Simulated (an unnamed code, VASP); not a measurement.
Sr2MgAl3 in VASP and in the unnamed code

The input INCAR:

```
SYSTEM = Sr2MgAl3
PREC = Accurate ; ENCUT = 600
EDIFF = 1E-7 ; ISMEAR = 0
SIGMA = 0.1 ; LREAL = .False.
LASPH = .True. ; NELM = 60
ALGO = Fast ; ISIF = 3
LWAVE = .False. ; LCHARG = .False.
GGA = PE ; IBRION = 2
NSW = 90 ; EDIFFG = -0.04
```

Contents of KPOINTS:

```
regular mesh
0
Gamma
  3 3 2
  0 0 0
```

POSCAR

```
Sr2MgAl3
1.0
    6.3699020700      0.0000000000      0.0000000000
   -3.1849510350      5.5164970122      0.0000000000
    0.0000000000      0.0000000000     10.1400000000
Sr Mg Al
4 2 6
Direct
    0.3333333333      0.6666666667      0.0596200000
    0.6666666667      0.3333333333      0.5596200000
    0.3333333333      0.6666666667      0.4403800000
    0.6666666667      0.3333333333      0.9403800000
    0.0000000000      0.0000000000      0.0000000000
    0.0000000000      0.0000000000      0.5000000000
    0.8336000000      0.6672000000      0.2500000000
    0.1664000000      0.8336000000      0.7500000000
    0.3328000000      0.1664000000      0.2500000000
    0.1664000000      0.3328000000      0.7500000000
    0.8336000000      0.1664000000      0.2500000000
    0.6672000000      0.8336000000      0.7500000000
```

Input for the unnamed code:

```yaml
crystal:
  lattice:
    - [6.36990207, 0.0, 0.0]
    - [-3.184951035, 5.5164970122, 0.0]
    - [0.0, 0.0, 10.14]
  atoms:
    - { symbol: Sr, position: [0.3333333333, 0.6666666667, 0.05962] }
    - { symbol: Sr, position: [0.6666666667, 0.3333333333, 0.55962] }
    - { symbol: Sr, position: [0.3333333333, 0.6666666667, 0.44038] }
    - { symbol: Sr, position: [0.6666666667, 0.3333333333, 0.94038] }
    - { symbol: Mg, position: [0.0, 0.0, 0.0] }
    - { symbol: Mg, position: [0.0, 0.0, 0.5] }
    - { symbol: Al, position: [0.8336, 0.6672, 0.25] }
    - { symbol: Al, position: [0.1664, 0.8336, 0.75] }
    - { symbol: Al, position: [0.3328, 0.1664, 0.25] }
    - { symbol: Al, position: [0.1664, 0.3328, 0.75] }
    - { symbol: Al, position: [0.8336, 0.1664, 0.25] }
    - { symbol: Al, position: [0.6672, 0.8336, 0.75] }
basis:
  ecutwfc: 420
kpoints:
  mp_grid: { grid: [3, 3, 2] }
hamiltonian:
  xc: pbe
scf:
  occupations: { method: gaussian, width: 0.1 }
  lower_state_search: "off"
output:
  forces: true
  stress: true
  eigenvalues: true
relax:
  adjacent_minimum: "off"
  f_tol: 0.04
  max_steps: 70
  cell: { stress_tol: 0.4 }
```

Alike in both runs: task relaxation of cell and atoms; functional PBE; k mesh 3 × 3 × 2; occupations gaussian, width 0.1 eV; no spin polarisation.

```csv
,VASP,unnamed code
version,VASP 6.6.1,unnamed code
potentials or method,"VASP PAW PBE potentials, release 64 (Sr_sv, Mg, Al), cutoff 600 eV","scalar-relativistic, plane waves, PAW"
valence electrons in the cell,62,78
```

```tsv
	VASP	unnamed code	unnamed code less VASP
gap on the k mesh at the Fermi level, each at its own relaxed structure (eV)	none	none	-
relaxed volume (Å³/atom)	25.15	25.09	-0.057
relaxed length of the cell vector where the two differ most in proportion (Å)	9.581	9.569	-0.0117
```

A gap of «none» marks a metal or a gap that the smearing closes. VASP's potentials hold 62 valence electrons a cell and the unnamed code's 78, so a difference there can come from the potentials and not from the codes.

The k mesh is coarse, so the values compare programs but aren't converged. Noted on VASP's run: the volume moved by over 15 %.

How long it took:

- unnamed code: 35 s of wall time on 1 thread of an Arm Neoverse V2, started by `dft run input.yaml --threads 1 --pin off --max-ram 2560MiB --backend cpu --events-out ev --progress --plain --runs-dir out`.

Each run was timed once on a host shared with other jobs, which can slow it. The unnamed code's time covers its whole relaxation, of 5 steps. The unnamed code was a development build. These times show the scale of the cost.
